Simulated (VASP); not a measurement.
Set up this calculation in VASP 6.6.1, as the native input.

- Task: single point
- Functional: PBEsol
- Potentials or basis: VASP PAW PBE potentials, release 64 (Ac, As)
- Cutoff: 520 eV
- k mesh: 8 × 8 × 8
- Occupations: gaussian, width 0.05 eV
- Spin: no spin polarisation
- Dipole correction: no
- Further INCAR settings: ALGO = Fast; EDIFF = 1e-06; NBANDS = 15

The structure of AcAs lies in POSCAR:

```
AcAs
1.0
    4.3563920159      0.0000000000      0.0000000000
   -2.1781960080      3.7727461547      0.0000000000
    0.0000000000      0.0000000000      3.9826768136
Ac As
1 1
Direct
    0.0000000000      0.0000000000      0.0000000000
    0.6666666667      0.3333333333      0.5000000000
```

One way to write it, as run:

INCAR

```
SYSTEM = AcAs
PREC = Accurate
ENCUT = 520
EDIFF = 1E-6
ISMEAR = 0
SIGMA = 0.05
LREAL = .False.
LASPH = .True.
NELM = 100
ALGO = Fast
ISIF = 2
LWAVE = .False.
LCHARG = .False.
GGA = PS
NBANDS = 15
```

KPOINTS

```
regular mesh
0
Gamma
  8 8 8
  0 0 0
```

Potentials or basis: VASP PAW PBE potentials, release 64 (Ac, As).

Command:

```console
$ cat potpaw_PBE.64/Ac/POTCAR potpaw_PBE.64/As/POTCAR > POTCAR
$ mpirun -np 1 vasp_std > vasp.out
```

It gave:

| Item | Value |
| --- | --- |
| Pressure | -1.0 GPa |
| Band gap on the k mesh | 0.08 eV (least direct gap 0.18 eV) |

Caveat: the PAW data sets were made with another functional, which shifts forces and pressure a little; spin-orbit coupling is left out, which moves the levels of the heavy elements.

Wall time 28 s on 1 thread of Intel(R) Xeon(R) 6975P-C (Granite Rapids) (shared host), peak memory 0.22 GiB.
